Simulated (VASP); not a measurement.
Here is a VASP 6.6.1 calculation.

File INCAR:

```
PREC = Accurate ; ENCUT = 520
EDIFF = 1E-6 ; ISMEAR = -1
SIGMA = 0.01 ; LREAL = False
LASPH = True ; NELM = 120
ALGO = Normal ; ISIF = 2
LWAVE = False ; LCHARG = False
GGA = PE ; NELECT = 154.0
NBANDS = 94 ; GGA_COMPAT = False
```

KPOINTS

```
Automatic mesh
0
Gamma
  1 1 1
```

Contents of POSCAR:

```
Hf3TaSi4O16
1.0
    6.6465279248      0.0000000000      0.0000000000
    0.0000000000      6.6465279248      0.0000000000
    0.0000000000      0.0000000000      6.0147349639
Hf Ta Si O
3 1 4 16
Direct
   -0.0007176982      0.0017836296      0.0006424697
   -0.0002332169      0.4992866131      0.2571329399
    0.5017228010      0.0011663131      0.7440769852
    0.4989936201      0.5018979929      0.5007303305
   -0.0014097271      0.5018286936      0.7503580206
    0.4993103538      0.0023362574      0.2509530733
    0.0026081475     -0.0015548900      0.5006232070
    0.5003615413      0.5005181300      0.0006657078
    0.0041429668      0.8172445606      0.3174209930
    0.5016868888      0.3197954916      0.8149444067
    0.1819354222      0.5016258143      0.5708846728
    0.6841075723      0.0030793868      0.0695744309
    0.3174046743      0.0034506973      0.0664807847
    0.8177119677      0.5041406153      0.5668484417
    0.0028910720      0.1825334358      0.3211588990
    0.5024815542      0.6837821770      0.8181740577
    0.3169832736      0.4985296292      0.1830354133
    0.8186238064     -0.0016705045      0.6802127701
   -0.0027667107      0.6838318997      0.9347578381
    0.4968005257      0.1832915381      0.4344472390
   -0.0020775860      0.3170349700      0.9316996433
    0.4996323235      0.8190406033      0.4305872443
    0.1838143505     -0.0031383214      0.6837750559
    0.6810571195      0.4991051321      0.1864151114
```

Potentials or basis: VASP PAW PBE potentials, release 64 (Hf_pv, Ta_pv, Si, O).

Command:

```sh
$ cat potpaw_PBE.64/Hf_pv/POTCAR potpaw_PBE.64/Ta_pv/POTCAR potpaw_PBE.64/Si/POTCAR potpaw_PBE.64/O/POTCAR > POTCAR
$ mpirun -np 1 vasp_gam > vasp.out
```

What does it give for the largest force?

0.685 eV/Å.

Forces in eV/Å, atoms in the order of the input:
```
Hf   0.146 -0.142 -0.002
Hf  -0.007  0.094 -0.134
Hf  -0.087  0.004  0.143
Ta   0.029 -0.024 -0.004
Si  -0.007  0.003  0.224
Si   0.003  0.007 -0.221
Si   0.019 -0.017  0.001
Si  -0.004  0.001  0.002
O   -0.027 -0.201  0.563
O    0.011 -0.217  0.465
O   -0.129 -0.041  0.583
O    0.165  0.021  0.617
O   -0.162  0.004  0.629
O    0.165 -0.025  0.650
O   -0.037  0.310  0.484
O   -0.042  0.197  0.405
O   -0.187  0.044 -0.404
O   -0.319  0.037 -0.489
O   -0.001  0.145 -0.631
O    0.025 -0.178 -0.661
O   -0.020 -0.169 -0.609
O    0.043  0.134 -0.592
O    0.208  0.025 -0.555
O    0.216 -0.009 -0.465
```

Caveat: the k points lie up to 1.04 Å⁻¹ apart, too coarse for converged energies, forces and pressures; the cell carries a net charge on a neutralising background, which shifts energy and pressure.

The PBE single point behind this (24 atoms in its input) needed 86 s of wall time on one MPI rank of Intel Xeon (Emerald Rapids). The host was shared with other jobs, which can slow a run.
